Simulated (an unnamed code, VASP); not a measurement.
LaP in VASP and in the unnamed code

```xyz
2
Lattice="0.0301 3.0276 3.0276 3.0276 0.0301 3.0276 3.0276 3.0276 0.0301" Properties=species:S:1:pos:R:3 pbc="T T T"
La    0.0000    0.0000    0.0000
P     3.0426    3.0426    3.0426
```

Change from the starting cell: equal xy, yz and zx shear strains of +1 %, crystal datasets.

Alike in both runs: task electric field gradients; functional LDA; k mesh 10 × 10 × 10; occupations fermi-dirac, width 0.03 eV; no spin polarisation.

```csv
,VASP,unnamed code
version,VASP 6.6.1,unnamed code
potentials or method,"VASP PAW LDA potentials, release 64 (La, P), cutoff 520 eV","all-electron PAW with datasets made for the crystal, scalar-relativistic"
```

The unnamed code gave:

- pressure (GPa): -3.2
- traceless stress, the component that is largest in VASP (GPa): -0.34

Q: Estimate VASP's values.

A: Pressure (GPa): -3.3; traceless stress, the component that is largest in VASP (GPa): -0.34.

LDA's correlation is that of Perdew and Zunger in VASP and of Perdew and Wang (1992) in the unnamed code. The unnamed code ran all-electron here, and VASP with PAW potentials.

Neither program's run includes spin-orbit coupling.

Run times:

- unnamed code: 13 s of wall time on 1 thread of an Arm Neoverse V2, started by `dft run input.yaml --threads 1 --pin off --max-ram 3072MiB --backend cpu --events-out ev --progress --plain --runs-dir out`.

Each time is that of a single run on a host shared with other jobs, which can slow it. A time includes anything else that the run computed. The unnamed code was a development build.
